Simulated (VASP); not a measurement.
**AgI: relaxation of cell and atoms with r2SCAN**

The system is AgI.

```
CELL_PARAMETERS angstrom
0.00000 3.28866 3.28866
3.28866 0.00000 3.28866
3.28866 3.28866 0.00000
ATOMIC_POSITIONS crystal
Ag 0.00000 0.00000 0.00000
I 0.75000 0.75000 0.75000
```

```yaml
Program: VASP 6.6.1
Task: relaxation of cell and atoms
Functional: r2SCAN
Potentials_or_basis: VASP PAW PBE potentials, release 64 (Ag, I)
Cutoff: 550 eV
k_mesh: 8 × 8 × 8
Occupations: gaussian, width 0.01 eV
Spin: no spin polarisation
Target_pressure: 7 GPa
Dipole_correction: no
Further_INCAR_settings: ALGO = Normal; EDIFF = 1e-07; IBRION = 2; EDIFFG = -0.002; NSW = 100; ISIF = 3
```

- Relaxed volume: 30.28 Å³/atom
- Relaxed cell: a = 4.408 Å, b = 4.408 Å, c = 4.408 Å, α = 60.00°, β = 60.00°, γ = 60.00°
- Space group after relaxing (to 0.1 Å): F-43m (No. 216)
- Energy change on relaxing (the run minimises the enthalpy): +95.3 meV/atom
- Ionic steps: 6
- Pressure after relaxing: 7.0 GPa
- Band gap on the k mesh: 1.80 eV

The path:
| step | energy change (eV) | largest force (eV/Å) | pressure (GPa) | volume (Å³) |
| --- | --- | --- | --- | --- |
| 1 | 0.0000 | 0.0000 | -0.12 | 71.14 |
| 2 | 0.4615 | 0.0000 | 12.79 | 56.07 |
| 3 | 0.1885 | 0.0000 | 6.96 | 60.60 |
| 4 | 0.1973 | 0.0000 | 7.17 | 60.40 |
| 5 | 0.1861 | 0.0000 | 6.90 | 60.65 |
| 6 | 0.1905 | 0.0000 | 7.01 | 60.55 |

Final structure:
```
Ag I
1.0
     0.00000    3.11673    3.11673
     3.11673    0.00000    3.11673
     3.11673    3.11673    0.00000
Ag I
1 1
Direct
  0.00000 0.00000 0.00000
  0.75000 0.75000 0.75000
```

Levels at points of the mesh, in eV from the valence-band top:
```tsv
k point	band 5	band 6	band 7	band 8	band 9	band 10	band 11	band 12	band 13
(0.00, 0.00, 0.00)	-3.74	-3.74	0.00	0.00	0.00	1.80	5.97	5.97	5.97
(0.50, 0.00, 0.00)	-3.70	-3.70	-3.53	-0.94	-0.94	3.11	6.46	6.46	7.70
(0.50, 0.50, 0.00)	-3.62	-3.58	-3.14	-2.30	-2.30	3.53	4.07	9.53	10.77
```

Wall time 11 min on 1 thread of AMD EPYC 7R13 Processor (Zen 3), with other jobs on the host, peak memory 0.22 GiB.

Caveat: the cell is relaxed towards a set pressure, so the run minimises the enthalpy, not the energy; the PAW data sets were made with another functional, which shifts forces and pressure a little; spin-orbit coupling is left out, which moves the levels of the heavy elements.
